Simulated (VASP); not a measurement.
Write the native input for VASP 6.6.1 that does the following.

* Task: single point
* Functional: r2SCAN
* Potentials or basis: VASP PAW PBE potentials, release 64 (Sn_d, S)
* Cutoff: 550 eV
* k mesh: 12 × 12 × 4
* Occupations: gaussian, width 0.01 eV
* Spin: non-collinear spin, zero start, spin-orbit coupling
* Starting moments: [[0.0, 0.0, 0.0], [0.0, 0.0, 0.0], [0.0, 0.0, 0.0]] μB
* Dipole correction: no
* Further INCAR settings: ALGO = Normal; EDIFF = 1e-06; NBANDS = 39

Crystal: SnS2.

```
Sn S
1.0
     3.62415    0.00000    0.00000
    -1.81207    3.13860    0.00000
     0.00000    0.00000    6.01192
Sn S
1 2
Direct
  0.00000 0.00000 0.00000
  0.33333 0.66667 0.24573
  0.66667 0.33333 0.75427
```

This cell differs from its parent crystal: epitaxial xy strain -1.0%.

One way to write it, as run:

POSCAR

```
SnS2
1.0
    3.6241472585      0.0000000000      0.0000000000
   -1.8120736292      3.1386035929      0.0000000000
    0.0000000000      0.0000000000      6.0119226749
Sn S
1 2
Direct
    0.0000000000      0.0000000000      0.0000000000
    0.3333333333      0.6666666667      0.2457308166
    0.6666666667      0.3333333333      0.7542691834
```

INCAR.step1

```
  PREC = Accurate
  ENCUT = 550
  ISMEAR = 0
  SIGMA = 0.01
  LREAL = False
  LASPH = True
  NELM = 200
  MAGMOM = 0 0 0 0 0 0 0 0 0
  LSORBIT = True
  GGA_COMPAT = False
  NBANDS = 39
  GGA = PE
  ALGO = Normal
  EDIFF = 1E-5
  LWAVE = True
  LCHARG = False
```

INCAR.step2

```
  PREC = Accurate
  ENCUT = 550
  EDIFF = 1E-6
  ISMEAR = 0
  SIGMA = 0.01
  LREAL = False
  LASPH = True
  NELM = 200
  ALGO = Normal
  ISIF = 2
  LWAVE = False
  LCHARG = True
  MAGMOM = 0 0 0 0 0 0 0 0 0
  LORBIT = 11
  LSORBIT = True
  GGA_COMPAT = False
  LORBMOM = True
  METAGGA = R2SCAN
  LMIXTAU = True
  LVHAR = True
  NBANDS = 39
  ISTART = 1
```

KPOINTS

```
Automatic mesh
0
Gamma
  12 12 4
```

Potentials or basis: VASP PAW PBE potentials, release 64 (Sn_d, S).

Run with:

```sh
$ cat potpaw_PBE.64/Sn_d/POTCAR potpaw_PBE.64/S/POTCAR > POTCAR
$ cp INCAR.step1 INCAR
$ mpirun -np 1 vasp_ncl > vasp.out
$ cp INCAR.step2 INCAR
$ mpirun -np 1 vasp_ncl > vasp.out
```

It gave:

```yaml
Pressure: 1.9 GPa
Largest_force: 0.043 eV/Å
Net_moment: 0.00 μB per cell
Valence_electrons_inside_the_program's_atomic_spheres: Sn 12.23; S 3.72
```

Caveat: the cell differs from its parent crystal (epitaxial xy strain -1.0%); the PAW data sets were made with another functional, which shifts forces and pressure a little.

Wall time 26 min on 1 thread of Oxide Virtual Turin-like Processor, with other jobs on the host, peak memory 0.54 GiB.
